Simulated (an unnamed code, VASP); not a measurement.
One calculation of GaSb, two programs

INCAR

```
SYSTEM = GaSb
PREC = Accurate ; ENCUT = 400
EDIFF = 1E-6 ; ISMEAR = 0
SIGMA = 0.05 ; LREAL = .FALSE.
LASPH = .TRUE. ; NELM = 120
ALGO = Normal ; ISIF = 2
LWAVE = .FALSE. ; LCHARG = .FALSE.
LDIPOL = .TRUE. ; IDIPOL = 3
DIPOL = 0.5 0.5 0.371 ; GGA = PE
NBANDS = 46 ; GGA_COMPAT = .FALSE.
NELMDL = -8
```

File KPOINTS:

```
Automatic mesh
0
G
  8 6 1
  0 0 0
```

Contents of POSCAR:

```
GaSb
1.0
    4.3941958043      0.0000000000      0.0000000000
    0.0000000000      6.2143313033      0.0000000000
    0.0000000000      0.0000000000     26.0338588076
Ga Sb
4 4
Direct
    0.0000000000     -0.0646986642      0.2617268009
    0.5000000000      0.3556305113      0.3229217694
    0.0000000000     -0.1346057274      0.4100479600
    0.5000000000      0.2939244823      0.5049451059
    0.5000000000      0.1449142234      0.2321980755
    0.0000000000      0.6067087373      0.3273607783
    0.5000000000      0.1162385702      0.4110376164
    0.0000000000      0.6258171637      0.4992179898
```

Input for the unnamed code:

```yaml
crystal:
  lattice:
    - [4.3941958043, 0.0, 0.0]
    - [0.0, 6.2143313033, 0.0]
    - [0.0, 0.0, 26.0338588076]
  atoms:
    - { symbol: Ga, position: [0.0, -0.0646986642, 0.2617268009] }
    - { symbol: Sb, position: [0.5, 0.1449142234, 0.2321980755] }
    - { symbol: Ga, position: [0.5, 0.3556305113, 0.3229217694] }
    - { symbol: Sb, position: [0.0, 0.6067087373, 0.3273607783] }
    - { symbol: Ga, position: [0.0, -0.1346057274, 0.41004796] }
    - { symbol: Sb, position: [0.5, 0.1162385702, 0.4110376164] }
    - { symbol: Ga, position: [0.5, 0.2939244823, 0.5049451059] }
    - { symbol: Sb, position: [0.0, 0.6258171637, 0.4992179898] }
basis:
  ecutwfc: 420
kpoints:
  mp_grid: { grid: [8, 6, 1] }
hamiltonian:
  xc: pbe
  pseudopotentials: { kind: paw, paw: { folder: soft_1 } }
scf:
  occupations: { method: gaussian, width: 0.05 }
  n_extra_bands: 8
  max_iter: 160
output:
  forces: true
  eigenvalues: true
efield:
  axis: 3
  dipole_correction: true
```

Alike in both runs: task single point; functional PBE; k mesh 8 × 6 × 1; occupations gaussian, width 0.05 eV; no spin polarisation.

```csv
,VASP,unnamed code
version,VASP 6.6.1,unnamed code
potentials or method,"VASP PAW PBE potentials, release 64 (Ga_d, Sb), cutoff 400 eV","scalar-relativistic, plane waves, PAW"
valence electrons in the cell,72,112
```

|  | VASP | unnamed code | unnamed code less VASP |
| --- | --- | --- | --- |
| gap on the k mesh at the Fermi level (eV) | none | none | - |
| rms of the force components (eV/Å) | 0.327 | 0.329 | +0.0020 |

A gap of «none» marks a metal or a gap that the smearing closes. VASP's potentials hold 72 valence electrons a cell and the unnamed code's 112, so a difference there can come from the potentials and not from the codes.

Spin-orbit coupling is off throughout.

Run times:

|  | unnamed code | VASP |
| --- | --- | --- |
| wall time | 26 s | not given |
| run on | 6 threads | 1 core |
| processor | AMD EPYC 7R43 (Zen 3) | Intel Xeon Platinum 8375C (Ice Lake) |
| launch command | `dft run input.yaml --threads 6 --pin off --max-ram 17408MiB --backend cpu --events-out ev --progress --plain --runs-dir out` | `mpirun -np 1 vasp_std > vasp.out` |

Each time is that of a single run on a shared host, so it is rough. A run may also have computed things that aren't shown. The unnamed code was a development build. These times show the scale of the cost.
